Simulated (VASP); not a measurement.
A run of VASP 6.6.1 is set up as follows.

INCAR

```
  PREC = Accurate
  ENCUT = 520
  EDIFF = 1E-6
  ISMEAR = 1
  SIGMA = 0.1
  LREAL = F
  LASPH = T
  NELM = 120
  ALGO = Normal
  ISIF = 2
  LWAVE = F
  LCHARG = T
  LDIPOL = T
  IDIPOL = 3
  DIPOL = 0.5 0.5 0.544
  GGA = PS
  IVDW = 12
  LELF = T
  LVHAR = T
  LVACPOTAV = T
  NBANDS = 119
  GGA_COMPAT = F
  NELMDL = -8
```

The input KPOINTS:

```
regular mesh
0
Gamma
  4 4 1
```

POSCAR

```
Zr6C7
1.0
    6.1459256273      2.1290110892      0.0000000000
   -4.9167405018      4.2580221784      0.0000000000
    0.0000000000      0.0000000000     21.9298154910
Zr C
12 14
Direct
    0.1666666667      0.3333333333      0.3192001320
    0.1666666667      0.8333333333      0.3192001320
    0.6666666667      0.3333333333      0.3192001320
    0.6666666667      0.8333333333      0.3192001320
    0.3309057052      0.6566832224      0.4258237235
    0.3333333333      0.1666666667      0.4282036546
    0.8433167776      0.6742224828      0.4258237235
    0.8257775172      0.1690942948      0.4258237235
    0.1428770625      0.3102509500      0.5437634583
    0.1897490500      0.8326261125      0.5437634583
    0.6673738875      0.3571229375      0.5437634583
    0.6666666667      0.8333333333      0.5385950038
    0.0960393854      0.1187070242      0.6442354003
    0.2380752298      0.5459917445      0.6405645966
    0.3812929758      0.9773323612      0.6442354003
    0.5226676388      0.4039606146      0.6442354003
    0.6666666667      0.8333333333      0.6435636190
    0.8079165147      0.2619247702      0.6405645966
    0.9540082555      0.6920834853      0.6405645966
    0.1438747887      0.9277913802      0.6467802307
    0.2839165915      0.3561252113      0.6467802307
    0.4295893433      0.7869548346      0.6387781462
    0.5722086198      0.2160834085      0.6467802307
    0.7130451654      0.6426345087      0.6387781462
    0.8573654913      0.0704106567      0.6387781462
    0.0000000000      0.5000000000      0.6372264004
```

Potentials or basis: VASP PAW PBE potentials, release 64 (Zr_sv, C).

Run with:

```sh
$ cat potpaw_PBE.64/Zr_sv/POTCAR potpaw_PBE.64/C/POTCAR > POTCAR
$ mpirun -np 1 vasp_std > vasp.out
```

(1) Predict the dispersion energy per atom.

(2) What does it give for the band gap on the k mesh?

(3) Predict the largest force.

Answers

(1) -0.244 eV.

(2) zero (bands 100 and 101 overlap by 0.63 eV).

(3) 0.149 eV/Å.

Caveat: the PAW data sets were made with another functional, which shifts forces and pressure a little.

The PBEsol+D3(BJ) single point behind this (26 atoms in its input) took 39 min (wall time) on one MPI rank of virtual AMD Turin. The host was shared with other jobs, which can slow a run.
